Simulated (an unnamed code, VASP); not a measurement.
**One calculation of KC, two programs**

```
CELL_PARAMETERS angstrom
3.02773 -3.80908 0.00000
3.02773 3.80908 0.00000
0.00000 0.00000 3.81366
ATOMIC_POSITIONS crystal
K 0.70727 0.29273 0.00000
K 0.29273 0.70727 0.00000
C 0.89533 0.89533 0.50000
C 0.10467 0.10467 0.50000
```

Change from the starting cell: species swapped into the VIr type (Cmmm, No. 65).

Alike in both runs: functional PBE; k mesh 6 × 6 × 6; occupations gaussian, width 0.02 eV; no spin polarisation.

The unnamed code relaxed the structure, and its values are those at the end. VASP's run is a single point on that final structure, the one shown.

|  | VASP | unnamed code |
| --- | --- | --- |
| version | VASP 6.6.1 | unnamed code |
| potentials or method | VASP PAW PBE potentials, release 64 (K_sv, C_h) | scalar-relativistic, plane waves, PAW |
| plane-wave cutoff (eV) | 1300 | 420 |
| valence electrons in the cell | 26 | 26 |

The unnamed code gave:

| Property | Result |
| --- | --- |
| gap on the k mesh at the Fermi level (eV) | 3.23 |
| least direct gap on the mesh (eV) | 3.30 |
| pressure (GPa) | 0.0 |
| rms of the force components (eV/Å) | 0.001 |

Task: Estimate VASP's values.

Result: gap on the k mesh at the Fermi level (eV): 3.23; least direct gap on the mesh (eV): 3.30; pressure (GPa): 0.1; rms of the force components (eV/Å): 0.007.

The functional is the same, so the differences come from potentials, cutoffs and numerics.

How long it took:

- unnamed code: 14 s of wall time on 1 thread of an Intel Xeon at 2.3 GHz, started by `dft run input.yaml --threads 1 --pin off --max-ram 2560MiB --backend cpu --events-out ev --progress --plain --runs-dir out`.

Each run was timed once on a shared host, so it is rough. The unnamed code's time covers its whole relaxation, of 5 steps. The unnamed code was a development build.
